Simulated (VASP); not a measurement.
A run of VASP 6.6.1 is set up as follows.

File INCAR:

```
SYSTEM = BP
PREC = Accurate
ENCUT = 520
EDIFF = 1E-6
ISMEAR = 0
SIGMA = 0.01
LREAL = .FALSE.
LASPH = .TRUE.
NELM = 60
ALGO = Normal
ISIF = 2
LWAVE = .FALSE.
LCHARG = .TRUE.
GGA = PE
LELF = .TRUE.
LVHAR = .TRUE.
NBANDS = 11
```

KPOINTS

```
Automatic mesh
0
G
  6 6 6
  0 0 0
```

The input POSCAR:

```
BP
1.0
    0.0359308452      2.2588802008      2.2588802008
    2.2588802008      0.0359308452      2.2588802008
    2.2588802008      2.2588802008      0.0359308452
B P
1 1
Direct
    0.0006742331      0.0006742331      0.0006742331
    0.2493257669      0.2493257669      0.2493257669
```

Potentials or basis: VASP PAW PBE potentials, release 64 (B, P).

Run with:

```bash
$ cat potpaw_PBE.64/B/POTCAR potpaw_PBE.64/P/POTCAR > POTCAR
$ mpirun -np 1 vasp_std > vasp.out
```

Problem. What does it give for the largest force?

Solution. 0.013 eV/Å.

Problem. Predict the band gap on the k mesh.

Solution. 1.11 eV, indirect (least direct gap 3.08 eV).

Stress tensor (GPa, compression positive):
```
 7.78 -3.22 -3.22
-3.22  7.78 -3.22
-3.22 -3.22  7.78
```

Caveat: the cell differs from its parent crystal (epitaxial 111 strain -2.0%). A k mesh can miss the band edges.

Run time: the PBE single point behind this (2 atoms in its input) needed 12 s of wall time on one MPI rank of Intel Xeon 8259CL. The host was shared, so the time is rough.
